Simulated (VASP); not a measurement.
# Si3N4 (P6_3/m) in VASP: electric field gradients with PBEsol

Aim: the electric field gradients of Si3N4 with PBEsol.

Program: VASP 6.6.1. These are calculated values, not measurements. Logs are shortened: lines on timing, memory, paths and dates and some standing lists are left out, and cuts for length are marked.

### Step 1. The cell of the first run

Symmetry: P6_3/m, No. 176, hexagonal system. The conventional cell has a = 7.625 Å, b = 7.625 Å, c = 2.910 Å, α = 90.00°, β = 90.00°, γ = 120.00°. Within 2.3 Å of Si (site symmetry m) lie 4 N at 1.73 to 1.74 Å. Within 2.3 Å of N (site symmetry m) lie 3 Si at 1.74 Å. Within 2.3 Å of N (site symmetry -6) lie 3 Si at 1.73 Å.

### Step 2. Electric field gradients, PBEsol

The input, INCAR:

```
SYSTEM = Si3N4
  PREC = Accurate
  ENCUT = 520
  EDIFF = 1E-8
  ISMEAR = 0
  SIGMA = 0.01
  LREAL = .FALSE.
  LASPH = .TRUE.
  NELM = 60
  ALGO = Normal
  ISIF = 2
  LWAVE = .FALSE.
  LCHARG = .FALSE.
  GGA = PS
  LEFG = .TRUE.
  NBANDS = 45
```

The input, KPOINTS:

```
Automatic mesh
0
G
  6 6 8
  0 0 0
```

The input, POSCAR:

```
Si3N4
1.0
    7.6247108013      0.0000000000      0.0000000000
   -3.8123554007      6.6031932505      0.0000000000
    0.0000000000      0.0000000000      2.9104246238
Si N
6 8
Direct
    0.7675761767      0.1739517564      0.2489142857
    0.5936244203      0.7675761767      0.7489142857
    0.8260482436      0.5936244203      0.2489142857
    0.2324238233      0.8260482436      0.7489142857
    0.4063755797      0.2324238233      0.2489142857
    0.1739517564      0.4063755797      0.7489142857
    0.0296267809      0.3299993002      0.2489142857
    0.6996274807      0.0296267809      0.7489142857
    0.6700006998      0.6996274807      0.2489142857
    0.9703732191      0.6700006998      0.7489142857
    0.3003725193      0.9703732191      0.2489142857
    0.3299993002      0.3003725193      0.7489142857
    0.6666666667      0.3333333333      0.2489142857
    0.3333333333      0.6666666667      0.7489142857
```

Potentials or basis: VASP PAW PBE potentials, release 64 (Si, N).

Launch:

```bash
$ cat potpaw_PBE.64/Si/POTCAR potpaw_PBE.64/N/POTCAR > POTCAR
$ mpirun -np 1 vasp_std > vasp.out
```

OUTCAR:

```text
SYSTEM = Si3N4
   PREC = Accurate
   ENCUT = 520
   EDIFF = 1E-8
   ISMEAR = 0
   LREAL = .FALSE.
   LASPH = .TRUE.
   NELM = 60
   ISIF = 2
   GGA = PS

 ion  position               nearest neighbor table
   1  0.768  0.174  0.249-  13 1.73   8 1.74   8 1.74   7 1.74   5 3.00   3 3.00   6 3.06   6 3.06
                             2 3.06   2 3.06
   2  0.594  0.768  0.749-  14 1.73   9 1.74   9 1.74   8 1.74   4 3.00   6 3.00   3 3.06   3 3.06
                             1 3.06   1 3.06
   3  0.826  0.594  0.249-  13 1.73  10 1.74  10 1.74   9 1.74   5 3.00   1 3.00   4 3.06   4 3.06
                             2 3.06   2 3.06
   4  0.232  0.826  0.749-  14 1.73  11 1.74  11 1.74  10 1.74   2 3.00   6 3.00   3 3.06   3 3.06
                             5 3.06   5 3.06
   5  0.406  0.232  0.249-  13 1.73  12 1.74  12 1.74  11 1.74   1 3.00   3 3.00   6 3.06   6 3.06
                             4 3.06   4 3.06
   6  0.174  0.406  0.749-  14 1.73   7 1.74   7 1.74  12 1.74   2 3.00   4 3.00   1 3.06   1 3.06
                             5 3.06   5 3.06
   7  0.030  0.330  0.249-   6 1.74   6 1.74   1 1.74
   8  0.700  0.030  0.749-   1 1.74   1 1.74   2 1.74
   9  0.670  0.700  0.249-   2 1.74   2 1.74   3 1.74
  10  0.970  0.670  0.749-   3 1.74   3 1.74   4 1.74
  11  0.300  0.970  0.249-   4 1.74   4 1.74   5 1.74
  12  0.330  0.300  0.749-   5 1.74   5 1.74   6 1.74
  13  0.667  0.333  0.249-   1 1.73   3 1.73   5 1.73
  14  0.333  0.667  0.749-   4 1.73   6 1.73   2 1.73

  LATTYP: Found a hexagonal cell.
 ALAT       =     7.6247108013
 C/A-ratio  =     0.3817095100

  Lattice vectors:

 A1 = (   7.6247108013,   0.0000000000,   0.0000000000)
 A2 = (  -3.8123554007,   6.6031932505,   0.0000000000)
 A3 = (   0.0000000000,   0.0000000000,   2.9104246238)

Analysis of symmetry for initial positions (statically):
=====================================================================
 Subroutine PRICEL returns:
 Original cell was already a primitive cell.

 Routine SETGRP: Setting up the symmetry group for a
 hexagonal supercell.

 Subroutine GETGRP returns: Found 12 space group operations
 (whereof  3 operations were pure point group operations)
 out of a pool of 24 trial point group operations.

The static configuration has the point symmetry C_3 .
 The point group associated with its full space group is C_6h.

Analysis of symmetry for dynamics (positions and initial velocities):
=====================================================================
 Subroutine PRICEL returns:
 Original cell was already a primitive cell.

 Routine SETGRP: Setting up the symmetry group for a
 hexagonal supercell.

 Subroutine GETGRP returns: Found 12 space group operations
 (whereof  3 operations were pure point group operations)
 out of a pool of 24 trial point group operations.

The dynamic configuration has the point symmetry C_3 .
 The point group associated with its full space group is C_6h.

 Subroutine INISYM returns: Found 12 space group operations
 (whereof  3 operations are pure point group operations),
 and found     1 'primitive' translations

----------------------------------------------------------------------------------------

                                     Primitive cell

  volume of cell :     146.5324

  direct lattice vectors                    reciprocal lattice vectors
     7.624710801  0.000000000  0.000000000     0.131152515  0.075720940  0.000000000
    -3.812355401  6.603193251  0.000000000     0.000000000  0.151441880  0.000000000
     0.000000000  0.000000000  2.910424624     0.000000000  0.000000000  0.343592475

  length of vectors
     7.624710801  7.624710801  2.910424624     0.151441880  0.151441880  0.343592475

  position of ions in fractional coordinates (direct lattice)
     0.767576177  0.173951756  0.248914286
     0.593624420  0.767576177  0.748914286
     0.826048244  0.593624420  0.248914286
     0.232423823  0.826048244  0.748914286
     0.406375580  0.232423823  0.248914286
     0.173951756  0.406375580  0.748914286
     0.029626781  0.329999300  0.248914286
     0.699627481  0.029626781  0.748914286
     0.670000700  0.699627481  0.248914286
     0.970373219  0.670000700  0.748914286
     0.300372519  0.970373219  0.248914286
     0.329999300  0.300372519  0.748914286
     0.666666667  0.333333333  0.248914286
     0.333333333  0.666666667  0.748914286

  ion indices of the primitive-cell ions
   primitive index   ion index
                 1           1
                 2           2
                 3           3
                 4           4
                 5           5
                 6           6
                 7           7
[... 91 lines left out ...]
   NUPDOWN=      -1.0000    fix difference up-down
   EMIN   =  10.00;   EMAX   =-10.00  energy-range for DOS
   EFERMI =   0.00;   METHOD = LEGACY
   ISMEAR =     0;   SIGMA  =   0.01  broadening in eV -4-tet -1-fermi 0-gaus
   EFERMI_NEDOS =   21; number of points for ismear=-14 and -15
   IALGO  =     38    algorithm
   IMIX   =      4    mixing-type and parameters
     AMIX     =   0.40;   BMIX     =  1.00
     AMIX_MAG =   1.60;   BMIX_MAG =  1.00
  volume/ion in A,a.u.               =      10.47        70.63
  Fermi-wavevector in a.u.,A,eV,Ry     =   1.242101  2.347231 20.991271  1.542815
  Thomas-Fermi vector in A             =   2.376470
   LORBIT       =      0    0 simple, 1 ext, 2 COOP (PROOUT), +10 PAW based schemes
   GGA     = PS    functional components
   LHFCALC =     F    Hartree Fock is set to
   AEXX    =    0.0000 exact exchange contribution
   IVDW    =     0    specifies the selected vdW correction
   LEPSILON=     F    determine dielectric tensor
   LRPA    =     F    only Hartree local field effects (RPA)
 non-spin polarized calculation
 Gauss-broadening in eV      SIGMA  =   0.01
  energy-cutoff  :      520.00
  volume of cell :      146.53
 maximum number of plane-waves:      3972
 NGX is ok and might be reduce to    60

 number of electron      63.9999993 magnetization

 Free energy of the ion-electron system (eV)
  ---------------------------------------------------
  ext. energy  EPLUGINS =         0.00000000
  ---------------------------------------------------
  free energy    TOTEN  =      -120.38613782 eV

  energy without entropy =     -120.38613782  energy(sigma->0) =     -120.38613782

 E-fermi :   6.7081     XC(G=0): -10.9916

 val. band max:        6.6046578514   @ k =   0.0000   0.0000   0.1250
 cond. band min:      10.7993066512   @ k =   0.0000   0.0000   0.0000
 fundamental gap:      4.1946487998
 Fermi energy:         6.7081389082

 k-point     1 :       0.0000    0.0000    0.0000
  band No.  band energies     occupation
      1     -11.5474      2.00000
      2     -10.0715      2.00000
      3     -10.0715      2.00000
      4      -9.4488      2.00000
      5      -9.3084      2.00000
      6      -9.3084      2.00000
[... 1117 lines left out ...]
     43      14.7524      0.00000
     44      14.7524      0.00000

 [... further k-points ...]

 [bands above 44 left out]

------------------------ aborting loop because EDIFF is reached ----------------------------------------

  FORCE on cell =-STRESS in cart. coord.  units (eV):
  Direction    XX          YY          ZZ          XY          YZ          ZX
  --------------------------------------------------------------------------------------
  -------------------------------------------------------------------------------------
  Total        0.1981438      0.1981438      0.1815808     -0.0000001      0.0000000      0.0000000
  in kB        2.1664937      2.1664937      1.9853941     -0.0000011      0.0000000      0.0000000
  external PRESSURE =       2.1061272 kB  Pullay stress =       0.0000000 kB

 VOLUME and BASIS-vectors are now :
 -----------------------------------------------------------------------------
  energy-cutoff  :      520.00
  volume of cell :      146.53
      direct lattice vectors                 reciprocal lattice vectors
     7.624710801  0.000000000  0.000000000     0.131152515  0.075720940  0.000000000
    -3.812355401  6.603193251  0.000000000     0.000000000  0.151441880  0.000000000
     0.000000000  0.000000000  2.910424624     0.000000000  0.000000000  0.343592475

 POSITION                                       TOTAL-FORCE (eV/Angst)
 -----------------------------------------------------------------------------------
      5.18938      1.14864      0.72445         0.001843     -0.000975     -0.000000
      1.59994      5.06845      2.17966         0.001766      0.001109     -0.000000
      4.03527      3.91982      0.72445        -0.000077      0.002084     -0.000000
     -1.37703      5.45456      2.17966        -0.001843      0.000975     -0.000000
      2.21241      1.53474      0.72445        -0.001766     -0.001109     -0.000000
     -0.22292      2.68338      2.17966         0.000077     -0.002084     -0.000000
     -1.03218      2.17905      0.72445        -0.004016     -0.002523     -0.000000
      5.22151      0.19563      2.17966         0.000177     -0.004739      0.000000
      2.44133      4.61978      0.72445         0.004193     -0.002216     -0.000000
      4.84453      4.42414      2.17966         0.004016      0.002523      0.000000
     -1.40915      6.40756      0.72445        -0.000177      0.004739     -0.000000
      1.37102      1.98342      2.17966        -0.004193      0.002216     -0.000000
      3.81236      2.20106      0.72445         0.000000     -0.000000      0.000000
     -0.00000      4.40213      2.17966         0.000000     -0.000000      0.000000
 -----------------------------------------------------------------------------------
    total drift:                               -0.000000     -0.000000      0.000030

  FREE ENERGIE OF THE ION-ELECTRON SYSTEM (eV)
  ---------------------------------------------------
  free  energy   TOTEN  =      -120.3861378196 eV

  energy  without entropy=     -120.3861378196  energy(sigma->0) =     -120.38613782

 Electric field gradients (V/A^2)
---------------------------------------------------------------------
 ion       V_xx      V_yy      V_zz      V_xy      V_xz      V_yz
---------------------------------------------------------------------
   1       0.095     3.708    -3.803     7.605    -0.000    -0.000
   2      -3.781     7.584    -3.803    -5.367     0.000     0.000
   3       9.391    -5.588    -3.803    -2.238    -0.000    -0.000
   4       0.095     3.708    -3.803     7.605     0.000     0.000
   5      -3.781     7.584    -3.803    -5.367    -0.000    -0.000
   6       9.391    -5.588    -3.803    -2.238     0.000     0.000
   7       2.431   -26.897    24.466    29.360     0.000     0.000
   8     -44.991    20.526    24.465    -1.981     0.000     0.000
   9       5.862   -30.327    24.465   -27.380    -0.000    -0.000
  10       2.431   -26.897    24.466    29.360    -0.000    -0.000
  11     -44.991    20.526    24.465    -1.981    -0.000    -0.000
  12       5.862   -30.327    24.465   -27.380     0.000     0.000
  13      21.996    21.997   -43.993     0.000    -0.000    -0.000
  14      21.996    21.997   -43.993     0.000     0.000     0.000
---------------------------------------------------------------------

 Electric field gradients after diagonalization (V/A^2)
 (convention: |V_zz| > |V_xx| > |V_yy|)
----------------------------------------------------------------------
 ion       V_xx      V_yy      V_zz     asymmetry (V_yy - V_xx)/ V_zz
----------------------------------------------------------------------
   1      -5.915    -3.803     9.718       0.217
   2      -5.915    -3.803     9.718       0.217
   3      -5.915    -3.803     9.718       0.217
   4      -5.915    -3.803     9.718       0.217
   5      -5.915    -3.803     9.718       0.217
   6      -5.915    -3.803     9.718       0.217
   7      24.466    20.586   -45.051       0.086
   8      24.465    20.586   -45.051       0.086
   9      24.465    20.586   -45.051       0.086
  10      24.466    20.586   -45.051       0.086
  11      24.465    20.586   -45.051       0.086
  12      24.465    20.586   -45.051       0.086
  13      21.997    21.996   -43.993       0.000
  14      21.997    21.996   -43.993       0.000
----------------------------------------------------------------------

           NMR quadrupolar parameters

 Cq : quadrupolar parameter    Cq=e*Q*V_zz/h
 eta: asymmetry parameters     (V_yy - V_xx)/ V_zz
 Q  : nuclear electric quadrupole moment in mb (millibarn)
----------------------------------------------------------------------
 ion       Cq(MHz)       eta       Q (mb)
----------------------------------------------------------------------
   1       0.023       0.217       1.000
   2       0.023       0.217       1.000
   3       0.023       0.217       1.000
   4       0.023       0.217       1.000
   5       0.023       0.217       1.000
   6       0.023       0.217       1.000
   7      -0.109       0.086       1.000
   8      -0.109       0.086       1.000
   9      -0.109       0.086       1.000
  10      -0.109       0.086       1.000
  11      -0.109       0.086       1.000
  12      -0.109       0.086       1.000
  13      -0.106       0.000       1.000
  14      -0.106       0.000       1.000
----------------------------------------------------------------------
```

Run time: 4.5 min. Hardware: 1 thread of Intel Xeon Platinum 8259CL at 2.50GHz (Skylake/Cascade Lake), shared host; peak memory 0.38 GiB.

Results:

| Item | Value |
| --- | --- |
| Free energy | -120.3861 eV |
| Pressure | 0.2 GPa |
| Largest force | 0.005 eV/Å |
| Band gap on the k mesh | 4.19 eV (least direct gap 4.38 eV) |
| Largest electric field gradient by atom | Si +9.7; N -45.1, -44.0 (each value once) V/Å² |

Forces on the atoms (eV/Å):
```
Si   0.002 -0.001  0.000
Si   0.002  0.001  0.000
Si   0.000  0.002  0.000
Si  -0.002  0.001  0.000
Si  -0.002 -0.001  0.000
Si   0.000 -0.002  0.000
N   -0.004 -0.003  0.000
N    0.000 -0.005  0.000
N    0.004 -0.002  0.000
N    0.004  0.003  0.000
N    0.000  0.005  0.000
N   -0.004  0.002  0.000
N    0.000  0.000  0.000
N    0.000  0.000  0.000
```

Electric field gradients, principal values (V/Å²):
```tsv
atom	least	middle	greatest (by size)
1 Si	-3.803	-5.915	9.718
2 Si	-3.803	-5.915	9.718
3 Si	-3.803	-5.915	9.718
4 Si	-3.803	-5.915	9.718
5 Si	-3.803	-5.915	9.718
6 Si	-3.803	-5.915	9.718
7 N	20.586	24.466	-45.051
8 N	20.586	24.465	-45.051
9 N	20.586	24.465	-45.051
10 N	20.586	24.466	-45.051
11 N	20.586	24.465	-45.051
12 N	20.586	24.465	-45.051
13 N	21.996	21.997	-43.993
14 N	21.996	21.997	-43.993
```

Caveat: without QUAD_EFG the Cq values of the log hold for a quadrupole moment of 1 mb, not for the nuclei; the PAW data sets were made with another functional, which shifts forces and pressure a little. A k mesh can miss the band edges.
